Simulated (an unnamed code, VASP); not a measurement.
## One calculation of InO5, two programs

```
In O
1.0
     0.00000    3.36936    3.36936
     3.36936    0.00000    3.36936
     3.36936    3.36936    0.00000
In O
1 5
Direct
  0.50000 0.50000 0.50000
  0.36678 0.36678 0.36678
  0.36678 0.36678 0.89965
  0.36678 0.89965 0.36678
  0.89965 0.36678 0.36678
  0.00000 0.00000 0.00000
```

Alike in both runs: task relaxation of cell and atoms; functional PBE; k mesh 4 × 4 × 4; occupations gaussian, width 0.1 eV; collinear spin.

```csv
,VASP,unnamed code
version,VASP 6.6.1,unnamed code
potentials or method,"VASP PAW PBE potentials, release 64 (In_d, O), cutoff 600 eV","scalar-relativistic, plane waves, PAW"
valence electrons in the cell,43,43
```

The unnamed code gave:

```
gap on the k mesh at the Fermi level, each at its own relaxed structure (eV) : none
net moment per atom (μB)                                                     : 1.17
size of the moment on the site where the two differ most (μB)                : 1.87
relaxed volume (Å³/atom)                                                     : 19.82
relaxed length of the cell vector where the two differ most in proportion (Å)              : 5.520
```

Question: Which values does VASP return?

Answer: gap on the k mesh at the Fermi level, each at its own relaxed structure (eV): none; net moment per atom (μB): 0.50; size of the moment on the site where the two differ most (μB): 1.45; relaxed volume (Å³/atom): 19.46; relaxed length of the cell vector where the two differ most in proportion (Å): 5.486.

The net moments are unlike, so the other rows may belong to different states. Site moments also hang on the region over which each program counts them. A gap of «none» marks a metal or a gap that the smearing closes.

The k mesh is coarse, so the values compare programs but aren't converged. Noted on VASP's run: the volume moved by over 15 %.

How long it took:

- unnamed code: 62 s of wall time on 1 thread of an Arm Neoverse V2, started by `dft run input.yaml --threads 1 --pin off --max-ram 2560MiB --backend cpu --events-out ev --progress --plain --runs-dir out`.

Each run was timed once on a shared host, so it is rough. The unnamed code's time covers its whole relaxation, of 11 steps. The unnamed code was a development build.
